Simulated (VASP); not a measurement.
# Pt (Fm-3m) in VASP: relaxation of cell and atoms with PBE

Aim: the relaxation of cell and atoms of Pt with PBE.

All numbers are computed with VASP 6.6.1; they aren't measurements. Logs are shortened: lines on timing, memory, paths and dates and some standing lists are left out, and cuts for length are marked.

**1. The cell of the first run**

The structure is cubic, space group Fm-3m (No. 225). The conventional cell has a = 3.967 Å, b = 3.967 Å, c = 3.967 Å, α = 90.00°, β = 90.00°, γ = 90.00°. Within 3.7 Å of Pt (site symmetry m-3m) lie 12 Pt at 2.81 Å.

**2. Relaxation of cell and atoms, PBE**

INCAR reads:

```
SYSTEM = Pt
PREC     = Accurate       ! precision mode
ENCUT    = 500            ! plane-wave cutoff, eV
EDIFF    = 1E-7           ! SCF threshold, eV
ISMEAR   = 0              ! smearing method
SIGMA    = 0.1            ! smearing width, eV
LREAL    = .False.        ! projectors in reciprocal space
LASPH    = .True.         ! aspherical terms in the spheres
NELM     = 120            ! most SCF steps
ALGO     = Normal         ! electronic algorithm
ISIF     = 3              ! what is computed and relaxed
LWAVE    = .False.        ! write WAVECAR
LCHARG   = .False.        ! write CHGCAR
GGA      = PE             ! functional
IBRION   = 2              ! ionic algorithm
NSW      = 100            ! ionic steps
EDIFFG   = -0.002         ! ionic threshold
GGA_COMPAT= .False.      
NELMIN   = 4
```

KPOINTS reads:

```
regular mesh
0
Gamma
  18 18 18
  0 0 0
```

POSCAR reads:

```
Pt
1.0
    0.0000000000      1.9834730198      1.9834730198
    1.9834730198      0.0000000000      1.9834730198
    1.9834730198      1.9834730198      0.0000000000
Pt
1
Direct
    0.0000000000      0.0000000000      0.0000000000
```

Potentials or basis: VASP PAW PBE potentials, release 64 (Pt).

On the command line:

```
cat potpaw_PBE.64/Pt/POTCAR > POTCAR
mpirun -np 1 vasp_std > vasp.out
```

OUTCAR:

```text
SYSTEM = Pt
   PREC = Accurate
   ENCUT = 500
   EDIFF = 1E-7
   ISMEAR = 0
   LREAL = .False.
   LASPH = .True.
   NELM = 120
   ISIF = 3
   GGA = PE
   IBRION = 2
   NSW = 100
   EDIFFG = -0.002
   NELMIN = 4

 ion  position               nearest neighbor table
   1  0.000  0.000  0.000-

  LATTYP: Found a face centered cubic cell.
 ALAT       =     3.9669460396

  Lattice vectors:

 A1 = (   0.0000000000,   1.9834730198,   1.9834730198)
 A2 = (   1.9834730198,   0.0000000000,   1.9834730198)
 A3 = (   1.9834730198,   1.9834730198,   0.0000000000)

Analysis of symmetry for initial positions (statically):
=====================================================================
 Subroutine PRICEL returns:
 Original cell was already a primitive cell.

 Routine SETGRP: Setting up the symmetry group for a
 face centered cubic supercell.

 Subroutine GETGRP returns: Found 48 space group operations
 (whereof 48 operations were pure point group operations)
 out of a pool of 48 trial point group operations.

The static configuration has the point symmetry O_h .

Analysis of symmetry for dynamics (positions and initial velocities):
=====================================================================
 Subroutine PRICEL returns:
 Original cell was already a primitive cell.

 Routine SETGRP: Setting up the symmetry group for a
 face centered cubic supercell.

 Subroutine GETGRP returns: Found 48 space group operations
 (whereof 48 operations were pure point group operations)
 out of a pool of 48 trial point group operations.

The dynamic configuration has the point symmetry O_h .

 Subroutine INISYM returns: Found 48 space group operations
 (whereof 48 operations are pure point group operations),
 and found     1 'primitive' translations

----------------------------------------------------------------------------------------

                                     Primitive cell

  volume of cell :      15.6066

  direct lattice vectors                    reciprocal lattice vectors
     0.000000000  1.983473020  1.983473020    -0.252083086  0.252083086  0.252083086
     1.983473020  0.000000000  1.983473020     0.252083086 -0.252083086  0.252083086
     1.983473020  1.983473020  0.000000000     0.252083086  0.252083086 -0.252083086

  length of vectors
[... 87 lines left out ...]
   ISYM   =      2    0-nonsym 1-usesym 2-fastsym
   POTIM  = 0.5000    time-step for ionic-motion
   TEBEG  =    0.0;   TEEND  =   0.0 temperature during run
   PSTRESS=    0.0 pullay stress
   NELECT =      10.0000    total number of electrons
   NUPDOWN=      -1.0000    fix difference up-down
   EMIN   =  10.00;   EMAX   =-10.00  energy-range for DOS
   EFERMI =   0.00;   METHOD = LEGACY
   ISMEAR =     0;   SIGMA  =   0.10  broadening in eV -4-tet -1-fermi 0-gaus
   EFERMI_NEDOS =   21; number of points for ismear=-14 and -15
   IALGO  =     38    algorithm
   IMIX   =      4    mixing-type and parameters
     AMIX     =   0.40;   BMIX     =  1.00
     AMIX_MAG =   1.60;   BMIX_MAG =  1.00
  volume/ion in A,a.u.               =      15.61       105.32
  Fermi-wavevector in a.u.,A,eV,Ry     =   1.411362  2.667088 27.102040  1.991944
  Thomas-Fermi vector in A             =   2.533221
   LORBIT       =      0    0 simple, 1 ext, 2 COOP (PROOUT), +10 PAW based schemes
   GGA     = PE    functional components
   LHFCALC =     F    Hartree Fock is set to
   AEXX    =    0.0000 exact exchange contribution
   IVDW    =     0    specifies the selected vdW correction
   LEPSILON=     F    determine dielectric tensor
   LRPA    =     F    only Hartree local field effects (RPA)
 conjugate gradient relaxation of ions
 non-spin polarized calculation
 Gauss-broadening in eV      SIGMA  =   0.10
  energy-cutoff  :      500.00
  volume of cell :       15.61
 maximum number of plane-waves:       411
   NGX = 11   NGY = 11   NGZ = 11

--------------------------------------- Ionic step        1  -------------------------------------------

 number of electron      10.0000002 magnetization

 Free energy of the ion-electron system (eV)
  ---------------------------------------------------
  ext. energy  EPLUGINS =         0.00000000
  ---------------------------------------------------
  free energy    TOTEN  =        -6.09998059 eV

  energy without entropy =       -6.08874548  energy(sigma->0) =       -6.09436303

------------------------ aborting loop because EDIFF is reached ----------------------------------------

  FORCE on cell =-STRESS in cart. coord.  units (eV):
  Direction    XX          YY          ZZ          XY          YZ          ZX
  --------------------------------------------------------------------------------------
  -------------------------------------------------------------------------------------
  Total        0.0113348      0.0113348      0.0113348      0.0000000      0.0000000      0.0000000
  in kB        1.1636367      1.1636367      1.1636367      0.0000000      0.0000000      0.0000000
  external PRESSURE =       1.1636367 kB  Pullay stress =       0.0000000 kB
[... 57 lines left out ...]
--------------------------------------- Ionic step        3  -------------------------------------------

 number of electron      10.0000002 magnetization

 Free energy of the ion-electron system (eV)
  ---------------------------------------------------
  ext. energy  EPLUGINS =         0.00000000
  ---------------------------------------------------
  free energy    TOTEN  =        -6.09998264 eV

  energy without entropy =       -6.08874078  energy(sigma->0) =       -6.09436171

 E-fermi :  10.6104     XC(G=0): -13.2834

 val. band max:       10.6101790141   @ k =  -0.3333   0.3889   0.1111
 cond. band min:      10.6212953856   @ k =   0.4444   0.1111   0.0000
 fundamental gap:      0.0111163715
 Fermi energy:        10.6104243635

 k-point     1 :       0.0000    0.0000    0.0000
  band No.  band energies     occupation
      1       0.7786      2.00000
      2       7.0288      2.00000
      3       7.0288      2.00000
      4       7.0288      2.00000
      5       9.0633      2.00000
      6       9.0633      2.00000
      7      25.3414      0.00000
      8      30.1119      0.00000
      9      30.1119      0.00000
[... 265 lines left out ...]
 k-point    24 :      -0.2222    0.0556    0.0000
  band No.  band energies     occupation
      1       2.7686      2.00000
      2       6.5666      2.00000
      3       7.4024      2.00000
      4       7.4660      2.00000
      5       8.8871      2.00000
      6       9.5278      2.00000
      7      24.1011      0.00000
      8      27.0826      0.00000
      9      31.3132      0.00000

 [... further k-points ...]
[... 5 lines left out ...]
  --------------------------------------------------------------------------------------
  -------------------------------------------------------------------------------------
  Total        0.0011589      0.0011589      0.0011589     -0.0000000      0.0000000     -0.0000000
  in kB        0.1189287      0.1189287      0.1189287     -0.0000000      0.0000000     -0.0000000
  external PRESSURE =       0.1189287 kB  Pullay stress =       0.0000000 kB
[... 16 lines left out ...]
  FREE ENERGIE OF THE ION-ELECTRON SYSTEM (eV)
  ---------------------------------------------------
  free  energy   TOTEN  =        -6.0999826427 eV

  energy  without entropy=       -6.0887407834  energy(sigma->0) =       -6.09436171

 reached required accuracy - stopping structural energy minimisation
```

CONTCAR:

```text
Pt
   1.00000000000000
     0.0000000000000000    1.9837401919628623    1.9837401919628623
     1.9837401919628623    0.0000000000000000    1.9837401919628623
     1.9837401919628623    1.9837401919628623   -0.0000000000000000
  Pt
     1
Direct
     0.0000000000000000    0.0000000000000000    0.0000000000000000

  0.00000000E+00  0.00000000E+00  0.00000000E+00
```

It took 24 s on 1 thread of Intel Xeon 8481C, shared host; peak memory 0.15 GiB.

What came out:

```yaml
Free_energy: -6.1000 eV
Relaxed_volume: 15.61 Å³/atom
Relaxed_cell: a = 2.805 Å, b = 2.805 Å, c = 2.805 Å, α = 60.00°, β = 60.00°, γ = 60.00°
Space_group_after_relaxing_to_0.1_Å: Fm-3m (No. 225)
Energy_gained_by_relaxing: 0.0 meV/atom
Ionic_steps: 3
Pressure_after_relaxing: 0.0 GPa
Band_gap_on_the_k_mesh: zero (bands 5 and 6 overlap by 2.10 eV)
```

Final structure:
```yaml
crystal:
  lattice:
    - [0.00000, 1.98374, 1.98374]
    - [1.98374, 0.00000, 1.98374]
    - [1.98374, 1.98374, 0.00000]
  atoms:
    - { symbol: Pt, position: [0.00000, 0.00000, 0.00000] }
```

Caveat: spin-orbit coupling is left out, which moves the levels of the heavy elements.
